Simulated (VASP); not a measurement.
Wanted: the native input for a VASP 6.6.1 run.

* Task: single point
* Functional: r2SCAN
* Dispersion: rVV10
* Potentials or basis: VASP PAW PBE potentials, release 64 (Cu, O)
* Cutoff: 660 eV
* k mesh: 6 × 6 × 6
* Occupations: fermi-dirac, width 0.05 eV
* Spin: no spin polarisation
* Dipole correction: no
* Further INCAR settings: ALGO = Normal; EDIFF = 1e-06; NBANDS = 37

The system is Cu2O.

```
Cu O
1.0
     4.28821    0.00000    0.00000
     0.00000    4.28821    0.00000
     0.00000    0.00000    4.28821
Cu O
4 2
Cartesian
  3.2162 1.0721 3.2162
  3.2162 3.2162 1.0721
  1.0721 3.2162 3.2162
  1.0721 1.0721 1.0721
  2.1441 2.1441 2.1441
  0.0000 0.0000 0.0000
```

These files were run (other wordings do the same):

POSCAR

```
Cu2O
1.0
    4.2882127427      0.0000000000      0.0000000000
    0.0000000000      4.2882127427      0.0000000000
    0.0000000000      0.0000000000      4.2882127427
Cu O
4 2
Direct
    0.7500000000      0.2500000000      0.7500000000
    0.7500000000      0.7500000000      0.2500000000
    0.2500000000      0.7500000000      0.7500000000
    0.2500000000      0.2500000000      0.2500000000
    0.5000000000      0.5000000000      0.5000000000
    0.0000000000      0.0000000000      0.0000000000
```

INCAR.step1

```
SYSTEM = Cu2O
ALGO = Normal
EDIFF = 1E-5
ENCUT = 660
GGA = PE
GGA_COMPAT = .FALSE.
ISMEAR = -1
LASPH = .TRUE.
LCHARG = .FALSE.
LREAL = .FALSE.
LWAVE = .TRUE.
NBANDS = 37
NELM = 120
PREC = Accurate
SIGMA = 0.05
```

INCAR.step2

```
SYSTEM = Cu2O
ALGO = Normal
BPARAM = 11.95
CPARAM = 0.0093
EDIFF = 1E-6
ENCUT = 660
GGA_COMPAT = .FALSE.
ISIF = 2
ISMEAR = -1
ISTART = 1
IVDW_NL = 2
LASPH = .TRUE.
LCHARG = .FALSE.
LMIXTAU = .TRUE.
LREAL = .FALSE.
LUSE_VDW = .TRUE.
LWAVE = .FALSE.
METAGGA = R2SCAN
NBANDS = 37
NELM = 120
PREC = Accurate
SIGMA = 0.05
```

KPOINTS

```
k-points
0
G
  6 6 6
  0 0 0
```

Potentials or basis: VASP PAW PBE potentials, release 64 (Cu, O).

The run is started by

```sh
$ cat potpaw_PBE.64/Cu/POTCAR potpaw_PBE.64/O/POTCAR > POTCAR
$ cp INCAR.step1 INCAR
$ mpirun -np 1 vasp_std > vasp.out
$ cp INCAR.step2 INCAR
$ mpirun -np 1 vasp_std > vasp.out
```

It gave:

```
Pressure               : -4.2 GPa
Band gap on the k mesh : 0.71 eV
```

Caveat: the cell stands under tension; semilocal functionals underestimate gaps, and a narrow one can read as zero; the PAW data sets were made with another functional, which shifts forces and pressure a little.

Run time: 7.5 min on 1 thread of AMD EPYC 7R13, on a shared host, peak memory 0.43 GiB.
